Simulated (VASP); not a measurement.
Set up this calculation in VASP 6.6.1, as the native input.

- Task: single point
- Functional: PBE
- Potentials or basis: VASP PAW PBE potentials, release 64 (Bi_d, O)
- Cutoff: 600 eV
- k mesh: 6 × 6 × 6
- Occupations: methfessel-paxton, width 0.42 eV
- Spin: no spin polarisation
- Dipole correction: no
- Further INCAR settings: ALGO = Normal; EDIFF = 1e-06; NBANDS = 18

The structure of BiO lies in POSCAR:

```
BiO
1.0
    1.9998985427      1.1546419620      3.1223286876
   -1.9998985427      1.1546419620      3.1223286876
    0.0000000000     -2.3092839240      3.1223286876
Bi O
1 1
Direct
    0.0072720000      0.0072720000      0.0072720000
    0.2677280000      0.2677280000      0.2677280000
```

One way to write it, as run:

INCAR

```
SYSTEM = BiO
PREC = Accurate
ENCUT = 600
EDIFF = 1E-6
ISMEAR = 1
SIGMA = 0.42
LREAL = .FALSE.
LASPH = .TRUE.
NELM = 120
ALGO = Normal
ISIF = 2
LWAVE = .FALSE.
LCHARG = .TRUE.
GGA = PE
LELF = .TRUE.
LVHAR = .TRUE.
NBANDS = 18
GGA_COMPAT = .FALSE.
```

KPOINTS

```
Automatic mesh
0
G
  6 6 6
  0 0 0
```

Potentials or basis: VASP PAW PBE potentials, release 64 (Bi_d, O).

Launch:

```console
$ cat potpaw_PBE.64/Bi_d/POTCAR potpaw_PBE.64/O/POTCAR > POTCAR
$ mpirun -np 1 vasp_std > vasp.out
```

It gave:

- Pressure: 0.4 GPa
- Largest force: 0.023 eV/Å
- Band gap on the k mesh: zero (an odd number of electrons rules out a gap without spin polarisation)

Caveat: so wide a smearing shifts energies and pressures; spin-orbit coupling is left out, which moves the levels of the heavy elements; an odd number of electrons without spin polarisation forces a metal; a magnetic or distorted state may lie lower.

Wall time 18 s on 1 thread of Intel(R) Xeon(R) Platinum 8375C CPU @ 2.90GHz (Ice Lake) (shared host), peak memory 0.19 GiB.
